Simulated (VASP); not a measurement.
# VO2 (P4_2/mnm) in VASP: a series of runs

The runs below take VO2 through single point, with revPBE+D3(BJ).

Program: VASP 6.6.1. These are calculated values, not measurements. Logs are shortened: lines on timing, memory, paths and dates and some standing lists are left out, and cuts for length are marked.

**1. The cell of the first run**

Symmetry: P4_2/mnm, No. 136, tetragonal system. Conventional cell: a = 4.507 Å, b = 4.507 Å, c = 3.044 Å, α = 90.00°, β = 90.00°, γ = 90.00°. Within 2.5 Å of V (site symmetry mmm) lie 6 O at 1.91 to 1.99 Å. Within 2.6 Å of O (site symmetry m2m) lie 3 V at 1.91 to 1.99 Å and 1 O at 2.55 Å.

**2. Single point, revPBE+D3(BJ), collinear spin, ferromagnetic start**

The input, INCAR:

```
  PREC = Accurate
  ENCUT = 600
  EDIFF = 1E-6
  ISMEAR = -1
  SIGMA = 0.05
  LREAL = F
  LASPH = T
  NELM = 200
  ALGO = Normal
  ISIF = 2
  LWAVE = F
  LCHARG = F
  ISPIN = 2
  MAGMOM = 2 2 0 0 0 0
  LORBIT = 11
  LMAXMIX = 4
  GGA = RE
  IVDW = 12
  NBANDS = 38
  GGA_COMPAT = F
```

The input, KPOINTS:

```
regular mesh
0
Gamma
  6 6 9
```

The input, POSCAR:

```
VO2
1.0
    4.5072020454      0.0000000000      0.0000000000
    0.0000000000      4.5072020454      0.0000000000
    0.0000000000      0.0000000000      3.0444500000
V O
2 4
Direct
    0.5000000000      0.5000000000      0.5000000000
    0.0000000000      0.0000000000      0.0000000000
    0.2003580000      0.7996420000      0.5000000000
    0.7996420000      0.2003580000      0.5000000000
    0.7003580000      0.7003580000      0.0000000000
    0.2996420000      0.2996420000      0.0000000000
```

Potentials or basis: VASP PAW PBE potentials, release 64 (V_sv, O).

Launch:

```
> cat potpaw_PBE.64/V_sv/POTCAR potpaw_PBE.64/O/POTCAR > POTCAR
> mpirun -np 1 vasp_std > vasp.out
```

OUTCAR:

```text
PREC = Accurate
   ENCUT = 600
   EDIFF = 1E-6
   ISMEAR = -1
   LREAL = F
   LASPH = T
   NELM = 200
   ISIF = 2
   ISPIN = 2
   LORBIT = 11
   GGA = RE
   IVDW = 12
 IVDW          = 12

 ion  position               nearest neighbor table
   1  0.500  0.500  0.500-   3 1.91   4 1.91   5 1.99   6 1.99   5 1.99   6 1.99
   2  0.000  0.000  0.000-   5 1.91   6 1.91   3 1.99   4 1.99   3 1.99   4 1.99
   3  0.200  0.800  0.500-   1 1.91   2 1.99   2 1.99
   4  0.800  0.200  0.500-   1 1.91   2 1.99   2 1.99
   5  0.700  0.700  0.000-   2 1.91   1 1.99   1 1.99
   6  0.300  0.300  0.000-   2 1.91   1 1.99   1 1.99

  LATTYP: Found a simple tetragonal cell.
 ALAT       =     4.5072020454
 C/A-ratio  =     0.6754633960

  Lattice vectors:

 A1 = (   4.5072020454,   0.0000000000,   0.0000000000)
 A2 = (   0.0000000000,   4.5072020454,   0.0000000000)
 A3 = (   0.0000000000,   0.0000000000,   3.0444500000)

Analysis of symmetry for initial positions (statically):
=====================================================================
 Subroutine PRICEL returns:
 Original cell was already a primitive cell.

 Routine SETGRP: Setting up the symmetry group for a
 simple tetragonal supercell.

 Subroutine GETGRP returns: Found 16 space group operations
 (whereof  8 operations were pure point group operations)
 out of a pool of 16 trial point group operations.

The static configuration has the point symmetry D_2h.
 The point group associated with its full space group is D_4h.

Analysis of symmetry for dynamics (positions and initial velocities):
=====================================================================
 Subroutine PRICEL returns:
 Original cell was already a primitive cell.

 Routine SETGRP: Setting up the symmetry group for a
 simple tetragonal supercell.

 Subroutine GETGRP returns: Found 16 space group operations
 (whereof  8 operations were pure point group operations)
 out of a pool of 16 trial point group operations.

The dynamic configuration has the point symmetry D_2h.
 The point group associated with its full space group is D_4h.

Analysis of structural, dynamic, and magnetic symmetry:
=====================================================================
 Subroutine PRICEL returns:
 Original cell was already a primitive cell.

 Routine SETGRP: Setting up the symmetry group for a
 simple tetragonal supercell.

 Subroutine GETGRP returns: Found 16 space group operations
 (whereof  8 operations were pure point group operations)
 out of a pool of 16 trial point group operations.

The overall configuration has the point symmetry D_2h.
 The point group associated with its full space group is D_4h.

 Subroutine INISYM returns: Found 16 space group operations
 (whereof  8 operations are pure point group operations),
 and found     1 'primitive' translations

----------------------------------------------------------------------------------------

                                     Primitive cell

  volume of cell :      61.8476

  direct lattice vectors                    reciprocal lattice vectors
     4.507202045  0.000000000  0.000000000     0.221867134  0.000000000  0.000000000
     0.000000000  4.507202045  0.000000000     0.000000000  0.221867134  0.000000000
     0.000000000  0.000000000  3.044450000     0.000000000  0.000000000  0.328466554

  length of vectors
     4.507202045  4.507202045  3.044450000     0.221867134  0.221867134  0.328466554

  position of ions in fractional coordinates (direct lattice)
     0.500000000  0.500000000  0.500000000
     0.000000000  0.000000000  0.000000000
     0.200358000  0.799642000  0.500000000
     0.799642000  0.200358000  0.500000000
     0.700358000  0.700358000  0.000000000
     0.299642000  0.299642000  0.000000000

  ion indices of the primitive-cell ions
   primitive index   ion index
                 1           1
                 2           2
                 3           3
                 4           4
                 5           5
                 6           6

[... 28 lines left out ...]
  0.000000  0.000000  0.000000      1.000000
  0.166667  0.000000  0.000000      4.000000
  0.333333  0.000000  0.000000      4.000000
  0.500000  0.000000  0.000000      2.000000
  0.166667  0.166667  0.000000      4.000000
  0.333333  0.166667  0.000000      8.000000
[... 16 lines left out ...]
  0.333333  0.000000  0.222222      8.000000
  0.500000  0.000000  0.222222      4.000000
 [... further k-points ...]
   k-points           NKPTS =     50   k-points in BZ     NKDIM =     50   number of bands    NBANDS=     38
   number of dos      NEDOS =    301   number of ions     NIONS =      6
   total plane-waves  NPLWV =  31104
   dimension x,y,z NGX =    36 NGY =   36 NGZ =   24
   dimension x,y,z NGXF=    72 NGYF=   72 NGZF=   48
   ions per type =               2   4
   NGX,Y,Z   is equivalent  to a cutoff of  13.28, 13.28, 13.11 a.u.
   NGXF,Y,Z  is equivalent  to a cutoff of  26.56, 26.56, 26.21 a.u.
[... 21 lines left out ...]
   NELECT =      50.0000    total number of electrons
   NUPDOWN=      -1.0000    fix difference up-down
   EMIN   =  10.00;   EMAX   =-10.00  energy-range for DOS
   EFERMI =   0.00;   METHOD = LEGACY
   ISMEAR =    -1;   SIGMA  =   0.05  broadening in eV -4-tet -1-fermi 0-gaus
   EFERMI_NEDOS =   21; number of points for ismear=-14 and -15
   IALGO  =     38    algorithm
   IMIX   =      4    mixing-type and parameters
     AMIX     =   0.40;   BMIX     =  1.00
     AMIX_MAG =   1.60;   BMIX_MAG =  1.00
  volume/ion in A,a.u.               =      10.31        69.56
  Fermi-wavevector in a.u.,A,eV,Ry     =   1.525073  2.881969 31.645064  2.325847
  Thomas-Fermi vector in A             =   2.633293
   LORBIT       =     11    0 simple, 1 ext, 2 COOP (PROOUT), +10 PAW based schemes
   GGA     = RE    functional components
   LHFCALC =     F    Hartree Fock is set to
   AEXX    =    0.0000 exact exchange contribution
   IVDW    =    12    specifies the selected vdW correction
   LEPSILON=     F    determine dielectric tensor
   LRPA    =     F    only Hartree local field effects (RPA)
 spin polarized calculation
  energy-cutoff  :      600.00
  volume of cell :       61.85
 maximum number of plane-waves:      2092
   NGX = 19   NGY = 19   NGZ = 13

 number of electron      49.9999994 magnetization       1.9999768

 Free energy of the ion-electron system (eV)
  ---------------------------------------------------
  ext. energy  EPLUGINS =         0.00000000
  ---------------------------------------------------
  free energy    TOTEN  =       -49.50447619 eV

  energy without entropy =      -49.45902364  energy(sigma->0) =      -49.48174991

 E-fermi :   5.7278     XC(G=0): -11.3413

 val. band max:        5.7203630790   @ k =   0.5000   0.3333   0.4444
 cond. band min:       5.7286898054   @ k =   0.0000   0.0000   0.1111
 fundamental gap:      0.0083267264
 Fermi energy:         5.7277858659

 spin component 1

 k-point     1 :       0.0000    0.0000    0.0000
  band No.  band energies     occupation
      1     -60.3725      1.00000
      2     -60.3641      1.00000
      3     -34.1435      1.00000
      4     -34.1435      1.00000
      5     -34.0863      1.00000
      6     -34.0659      1.00000
[... 949 lines left out ...]
     36      15.8094      0.00000
     37      18.8421      0.00000

 [... further k-points ...]

 spin component 2

 k-point     1 :       0.0000    0.0000    0.0000
  band No.  band energies     occupation
      1     -59.2072      1.00000
      2     -59.1983      1.00000
      3     -33.0815      1.00000
      4     -33.0815      1.00000
      5     -32.9010      1.00000
      6     -32.8787      1.00000
[... 949 lines left out ...]
     36      15.9543      0.00000
     37      19.2103      0.00000

 [... further k-points ...]

 [bands above 37 left out]

------------------------ aborting loop because EDIFF is reached ----------------------------------------

 Edisp (eV)   -2.68585

 E8    (eV) :    -1.7695

  FORCE on cell =-STRESS in cart. coord.  units (eV):
  Direction    XX          YY          ZZ          XY          YZ          ZX
  --------------------------------------------------------------------------------------
  -------------------------------------------------------------------------------------
  Total      -2.37208    -2.37208    -8.89932     0.00000     0.00000     0.00000
  in kB     -61.44919   -61.44919  -230.53901     0.00000     0.00000     0.00000
  external pressure =     -117.81 kB  Pullay stress =        0.00 kB

 VOLUME and BASIS-vectors are now :
 -----------------------------------------------------------------------------
  energy-cutoff  :      600.00
  volume of cell :       61.85
      direct lattice vectors                 reciprocal lattice vectors
     4.507202045  0.000000000  0.000000000     0.221867134  0.000000000  0.000000000
     0.000000000  4.507202045  0.000000000     0.000000000  0.221867134  0.000000000
     0.000000000  0.000000000  3.044450000     0.000000000  0.000000000  0.328466554

 POSITION                                       TOTAL-FORCE (eV/Angst)
 -----------------------------------------------------------------------------------
      2.25360      2.25360      1.52222        -0.000000      0.000000      0.000000
      0.00000      0.00000      0.00000        -0.000000      0.000000      0.000000
      0.90305      3.60415      1.52222        -0.148824      0.148824      0.000000
      3.60415      0.90305      1.52222         0.148824     -0.148824      0.000000
      3.15666      3.15666      0.00000        -0.148824     -0.148824      0.000000
      1.35055      1.35055      0.00000         0.148824      0.148824      0.000000
 -----------------------------------------------------------------------------------
    total drift:                                0.000000      0.000000      0.000000

  FREE ENERGIE OF THE ION-ELECTRON SYSTEM (eV)
  ---------------------------------------------------
  free  energy   TOTEN  =       -52.1903281047 eV

  energy  without entropy=      -52.1448755522  energy(sigma->0) =      -52.16760183

 total charge

# of ion       s       p       d       tot
------------------------------------------
    1        2.265   6.297   2.828  11.390
    2        2.265   6.297   2.828  11.390
    3        1.571   3.462   0.000   5.034
    4        1.571   3.462   0.000   5.034
    5        1.571   3.462   0.000   5.034
    6        1.571   3.462   0.000   5.034
--------------------------------------------------
tot         10.815  26.443   5.656  42.914

 magnetization (x)

# of ion       s       p       d       tot
------------------------------------------
    1        0.016   0.012   1.071   1.099
    2        0.016   0.012   1.071   1.099
    3       -0.002  -0.074   0.000  -0.076
    4       -0.002  -0.074   0.000  -0.076
    5       -0.002  -0.074   0.000  -0.076
    6       -0.002  -0.074   0.000  -0.076
--------------------------------------------------
tot          0.023  -0.270   2.143   1.896
```

It took 94 s on 1 thread of Intel Xeon 6975P-C (Granite Rapids), shared host; peak memory 0.34 GiB.

Results:

| Property | Result |
| --- | --- |
| Free energy | -52.1903 eV |
| Pressure | -11.8 GPa |
| Largest force | 0.210 eV/Å |
| Band gap on the k mesh | zero (filled and empty bands overlap) |
| Net moment | 2.00 μB per cell |
| Site moments | V +1.10; O -0.08 μB |
| Valence electrons inside the program's atomic spheres | V 11.39; O 5.03 |
| Dispersion energy per atom | -0.448 eV |

Forces in eV/Å, atoms in the order of the input:
```
V    0.000  0.000  0.000
V    0.000  0.000  0.000
O   -0.149  0.149  0.000
O    0.149 -0.149  0.000
O   -0.149 -0.149  0.000
O    0.149  0.149  0.000
```

Levels at points of the mesh, in eV from the Fermi level:
Spin up:
| k point | band 23 | band 24 | band 25 | band 26 | band 27 | band 28 | band 29 | band 30 |
| --- | --- | --- | --- | --- | --- | --- | --- | --- |
| (0.00, 0.00, 0.00) | -1.51 | -1.01 | -0.79 | -0.48 | -0.33 | -0.32 | -0.32 | 1.86 |
| (0.50, 0.00, 0.00) | -1.77 | -1.77 | -0.15 | -0.15 | 0.40 | 0.40 | 0.94 | 0.94 |
| (0.50, 0.50, 0.00) | -2.33 | -2.33 | -0.73 | -0.73 | -0.29 | -0.29 | 1.34 | 1.34 |
Spin down:
| k point | band 21 | band 22 | band 23 | band 24 | band 25 | band 26 | band 27 | band 28 |
| --- | --- | --- | --- | --- | --- | --- | --- | --- |
| (0.00, 0.00, 0.00) | -2.05 | -1.66 | -1.66 | -1.21 | 0.72 | 0.85 | 0.85 | 0.92 |
| (0.50, 0.00, 0.00) | -3.19 | -3.19 | -1.93 | -1.93 | 1.27 | 1.27 | 1.56 | 1.56 |
| (0.50, 0.50, 0.00) | -2.82 | -2.82 | -2.41 | -2.41 | 0.70 | 0.70 | 0.95 | 0.95 |

Caveat: the stress differs along the axes, from -23 to -6 GPa; the PAW data sets were made with another functional, which shifts forces and pressure a little; semilocal functionals often make such compounds metallic where correlation or magnetic order opens a gap, which also shifts bond lengths. With open d or f shells a metallic result of revPBE can be an artefact of self-interaction; +U or a hybrid may open a gap.

**3. Single point, revPBE+D3(BJ), collinear spin, ferromagnetic start**

This run uses another cell than the first one, of 10.51 Å³/atom.

The input, INCAR:

```
SYSTEM = VO2
  PREC = Accurate
  ENCUT = 600
  EDIFF = 1E-6
  ISMEAR = -1
  SIGMA = 0.05
  LREAL = .False.
  LASPH = .True.
  NELM = 200
  ALGO = Normal
  ISIF = 2
  LWAVE = .False.
  LCHARG = .False.
  ISPIN = 2
  MAGMOM = 2 2 0 0 0 0
  LORBIT = 11
  LMAXMIX = 4
  GGA = RE
  IVDW = 12
  NBANDS = 38
  GGA_COMPAT = .False.
```

The input, KPOINTS:

```
Automatic mesh
0
Gamma
  6 6 9
  0 0 0
```

Changes to POSCAR since step 2:

```diff
@@ -2,5 +2,5 @@
 1.0
-    4.5072020454      0.0000000000      0.0000000000
-    0.0000000000      4.5072020454      0.0000000000
-    0.0000000000      0.0000000000      3.0444500000
+    4.5370519355      0.0000000000      0.0000000000
+    0.0000000000      4.5370519355      0.0000000000
+    0.0000000000      0.0000000000      3.0646125081
 V O
```

Potentials or basis: VASP PAW PBE potentials, release 64 (V_sv, O).

Launch:

```
> cat potpaw_PBE.64/V_sv/POTCAR potpaw_PBE.64/O/POTCAR > POTCAR
> mpirun -np 1 vasp_std > vasp.out
```

It took 94 s on 1 thread of Intel Xeon 6975P-C (Granite Rapids), shared host; peak memory 0.35 GiB.

It converged, with:

- Free energy: -52.0893 eV
- Pressure: -15.4 GPa
- Largest force: 0.215 eV/Å
- Band gap on the k mesh: zero (filled and empty bands overlap)
- Net moment: 2.00 μB per cell
- Site moments: V +1.11; O -0.08 μB
- Valence electrons inside the program's atomic spheres: V 11.35; O 5.02
- Dispersion energy per atom: -0.438 eV

Forces on the atoms (eV/Å):
```
V    0.000  0.000  0.000
V    0.000  0.000  0.000
O   -0.152  0.152  0.000
O    0.152 -0.152  0.000
O   -0.152 -0.152  0.000
O    0.152  0.152  0.000
```

Stress tensor (GPa, compression positive):
```
-10.06   0.00   0.00
  0.00 -10.06   0.00
  0.00   0.00 -26.23
```

Levels at points of the mesh, in eV from the Fermi level:
Spin up:
```tsv
k point	band 24	band 25	band 26	band 27	band 28	band 29
(0.00, 0.00, 0.00)	-0.94	-0.77	-0.47	-0.31	-0.30	-0.30
(0.50, 0.00, 0.00)	-1.69	-0.15	-0.15	0.40	0.40	0.93
(0.50, 0.50, 0.00)	-2.26	-0.71	-0.71	-0.27	-0.27	1.32
```
Spin down:
```csv
k point,band 20,band 21,band 22,band 23,band 24,band 25,band 26,band 27,band 28,band 29
"(0.00, 0.00, 0.00)",-3.56,-1.99,-1.60,-1.60,-1.16,0.78,0.87,0.89,0.94,0.94
"(0.50, 0.00, 0.00)",-4.19,-3.10,-3.10,-1.86,-1.86,1.31,1.31,1.55,1.55,1.90
"(0.50, 0.50, 0.00)",-3.15,-2.74,-2.74,-2.35,-2.35,0.75,0.75,0.97,0.97,2.15
```

Caveat: the stress differs along the axes, from -26 to -10 GPa; the PAW data sets were made with another functional, which shifts forces and pressure a little; semilocal functionals often make such compounds metallic where correlation or magnetic order opens a gap, which also shifts bond lengths. With open d or f shells a metallic result of revPBE can be an artefact of self-interaction; +U or a hybrid may open a gap.

**4. Single point, revPBE+D3(BJ), collinear spin, ferromagnetic start**

This run uses another cell than the first one, of 10.10 Å³/atom.

The input, INCAR:

```
SYSTEM = VO2
ALGO = Normal
EDIFF = 1E-6
ENCUT = 600
GGA = RE
GGA_COMPAT = .FALSE.
ISIF = 2
ISMEAR = -1
ISPIN = 2
IVDW = 12
LASPH = .TRUE.
LCHARG = .TRUE.
LELF = .TRUE.
LMAXMIX = 4
LORBIT = 11
LREAL = .FALSE.
LVHAR = .TRUE.
LWAVE = .FALSE.
MAGMOM = 2 2 0 0 0 0
NBANDS = 38
NELM = 200
PREC = Accurate
SIGMA = 0.05
```

The input, KPOINTS:

```
k-points
0
G
  6 6 9
  0 0 0
```

Changes to POSCAR since step 3:

```diff
@@ -2,5 +2,5 @@
 1.0
-    4.5370519355      0.0000000000      0.0000000000
-    0.0000000000      4.5370519355      0.0000000000
-    0.0000000000      0.0000000000      3.0646125081
+    4.4769514558      0.0000000000      0.0000000000
+    0.0000000000      4.4769514558      0.0000000000
+    0.0000000000      0.0000000000      3.0240168340
 V O
```

Launch:

```
> cat potpaw_PBE.64/V_sv/POTCAR potpaw_PBE.64/O/POTCAR > POTCAR
> mpirun -np 1 vasp_std > vasp.out
```

It took 6.6 min on 1 thread of Oxide Virtual Turin-like, shared host; peak memory 0.3 GiB.

It converged, with:

* Free energy: -52.2618 eV
* Pressure: -7.8 GPa
* Largest force: 0.205 eV/Å
* Band gap on the k mesh: zero (filled and empty bands overlap)
* Net moment: 2.00 μB per cell
* Site moments: V +1.09; O -0.07 μB
* Valence electrons inside the program's atomic spheres: V 11.43; O 5.05
* Dispersion energy per atom: -0.457 eV

Forces on the atoms (eV/Å):
```
V    0.000  0.000  0.000
V    0.000  0.000  0.000
O   -0.145  0.145  0.000
O    0.145 -0.145  0.000
O   -0.145 -0.145  0.000
O    0.145  0.145  0.000
```

Stress tensor (GPa, compression positive):
```
 -1.92   0.00   0.00
  0.00  -1.92   0.00
  0.00   0.00 -19.55
```

Levels at points of the mesh, in eV from the Fermi level:
Spin up:
```tsv
k point	band 22	band 23	band 24	band 25	band 26	band 27	band 28	band 29	band 30	band 31
(0.00, 0.00, 0.00)	-1.58	-1.58	-1.07	-0.81	-0.49	-0.35	-0.34	-0.34	1.94	1.95
(0.50, 0.00, 0.00)	-3.39	-1.86	-1.86	-0.14	-0.14	0.41	0.41	0.95	0.95	3.55
(0.50, 0.50, 0.00)	-2.82	-2.41	-2.41	-0.75	-0.75	-0.31	-0.31	1.36	1.36	3.39
```
Spin down:
| k point | band 21 | band 22 | band 23 | band 24 | band 25 | band 26 | band 27 | band 28 |
| --- | --- | --- | --- | --- | --- | --- | --- | --- |
| (0.00, 0.00, 0.00) | -2.11 | -1.72 | -1.72 | -1.27 | 0.67 | 0.81 | 0.83 | 0.91 |
| (0.50, 0.00, 0.00) | -3.28 | -3.28 | -2.01 | -2.01 | 1.24 | 1.24 | 1.57 | 1.57 |
| (0.50, 0.50, 0.00) | -2.90 | -2.90 | -2.48 | -2.48 | 0.66 | 0.66 | 0.94 | 0.94 |

Caveat: the stress differs along the axes, from -20 to -2 GPa; the PAW data sets were made with another functional, which shifts forces and pressure a little; semilocal functionals often make such compounds metallic where correlation or magnetic order opens a gap, which also shifts bond lengths.

**5. Summary**

| cell | gap on the mesh (eV) | pressure (GPa) | moment (μB) | largest force (eV/Å) |
| --- | --- | --- | --- | --- |
| a = 4.507, b = 4.507, c = 3.044 Å, 6 atoms | none | -11.8 | 2.00 | 0.21 |
| a = 4.537, b = 4.537, c = 3.065 Å, 6 atoms | none | -15.4 | 2.00 | 0.22 |
| a = 4.477, b = 4.477, c = 3.024 Å, 6 atoms | none | -7.8 | 2.00 | 0.20 |

Alike in all rows: task single point; level revPBE+D3(BJ); potentials or basis VASP PAW PBE potentials, release 64 (V_sv, O); spin collinear, ferromagnetic start; k mesh 6 × 6 × 9; cutoff (eV) 600; smearing fermi-dirac 0.05 eV.

Caveats: the PAW data sets were made with another functional, which shifts forces and pressure a little; semilocal functionals often make such compounds metallic where correlation or magnetic order opens a gap, which also shifts bond lengths; the stress differs along the axes, from -23 to -6 GPa (at least some runs); the stress differs along the axes, from -26 to -10 GPa (at least some runs); the stress differs along the axes, from -20 to -2 GPa (at least some runs).

Absolute energies hang on the potentials; compare differences alone.
